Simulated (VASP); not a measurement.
**MoS2: single point with PBE+D3(BJ)**

The system is MoS2.

```
CELL_PARAMETERS angstrom
1.62337 0.93725 6.56221
-1.62337 0.93725 6.56221
0.00000 -1.87451 6.56221
ATOMIC_POSITIONS crystal
Mo 0.00002 0.00002 0.00002
S 0.75354 0.75354 0.75354
S 0.57975 0.57975 0.57975
```

```
Program             : VASP 6.6.1
Task                : single point
Functional          : PBE
Dispersion          : D3(BJ)
Potentials or basis : VASP PAW PBE potentials, release 64 (Mo_sv, S)
Cutoff              : 520 eV
k mesh              : 12 × 12 × 12
Occupations         : gaussian, width 0.05 eV
Spin                : no spin polarisation
```

```
Pressure                   : -17.2 GPa
Largest force              : 2.507 eV/Å
Band gap on the k mesh     : 1.03 eV (least direct gap 1.66 eV)
Dispersion energy per atom : -0.378 eV
```

Forces in eV/Å, atoms in the order of the input:
```
Mo   0.000  0.000 -0.003
S    0.000  0.000 -2.504
S    0.000  0.000  2.507
```

Stress tensor (GPa, compression positive):
```
-13.45   0.00   0.00
  0.00 -13.45   0.00
  0.00   0.00 -24.64
```

Levels at points of the mesh, in eV from the valence-band top:
| k point | band 9 | band 10 | band 11 | band 12 | band 13 | band 14 | band 15 | band 16 | band 17 | band 18 |
| --- | --- | --- | --- | --- | --- | --- | --- | --- | --- | --- |
| (0.00, 0.00, 0.00) | -2.04 | -1.17 | -1.17 | -1.06 | -0.84 | 2.26 | 2.26 | 2.32 | 2.32 | 5.46 |
| (0.50, 0.00, 0.00) | -3.90 | -2.71 | -2.00 | -0.87 | -0.77 | 1.95 | 2.17 | 3.19 | 3.38 | 5.48 |
| (0.50, 0.50, 0.00) | -3.64 | -2.64 | -2.43 | -0.95 | -0.73 | 1.93 | 2.29 | 3.00 | 3.49 | 6.09 |
| (0.50, 0.50, 0.50) | -2.06 | -2.06 | -1.15 | -1.15 | 0.00 | 2.21 | 2.21 | 2.35 | 2.35 | 6.00 |

Wall time 5.5 min on 1 thread of Intel(R) Xeon(R) 6975P-C (Granite Rapids), with other jobs on the host, peak memory 0.5 GiB.

Caveat: the stress differs along the axes, from -25 to -13 GPa; forces of over 1 eV/Å act on the atoms, so gaps and moduli don't describe the material at rest. A hybrid or GW would open this gap; PBE tends to underestimate it.
